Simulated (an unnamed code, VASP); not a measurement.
## One calculation of SiC5, two programs

```
Si C
1.0
     3.12841    0.00000    0.00000
    -1.56420    2.70928    0.00000
     0.00000    0.00000    8.02762
Si C
1 5
Direct
  0.00000 0.00000 0.00000
  0.33333 0.66667 0.34000
  0.33333 0.66667 0.57500
  0.00000 0.00000 0.26500
  0.66667 0.33333 0.65500
  0.66667 0.33333 0.89500
```

Alike in both runs: task relaxation of cell and atoms; functional PBE; k mesh 6 × 6 × 2; occupations gaussian, width 0.2 eV; no spin polarisation.

```csv
,VASP,unnamed code
version,VASP 6.6.1,unnamed code
potentials or method,"VASP PAW PBE potentials, release 64 (Si, C), cutoff 600 eV","scalar-relativistic, plane waves, PAW"
valence electrons in the cell,24,24
```

The unnamed code gave:

```
gap on the k mesh at the Fermi level, each at its own relaxed structure (eV) : 1.25
relaxed volume (Å³/atom)                                                     : 7.31
relaxed cell length with the largest relative difference (Å)                 : 6.779
```

**Question.** Which values does VASP return?

**Answer.** gap on the k mesh at the Fermi level, each at its own relaxed structure (eV): 1.26; relaxed volume (Å³/atom): 7.31; relaxed cell length with the largest relative difference (Å): 6.776.

Noted on VASP's run: the volume moved by over 15 %.

How long it took:

- unnamed code: 17 s of wall time on 1 thread of an Arm Neoverse V2, started by `dft run input.yaml --threads 1 --pin off --max-ram 2560MiB --backend cpu --events-out ev --progress --plain --runs-dir out`.

Each time is that of a single run on a shared host, so it is rough. The unnamed code's time covers its whole relaxation, of 9 steps. The unnamed code was a development build. These times show the scale of the cost.
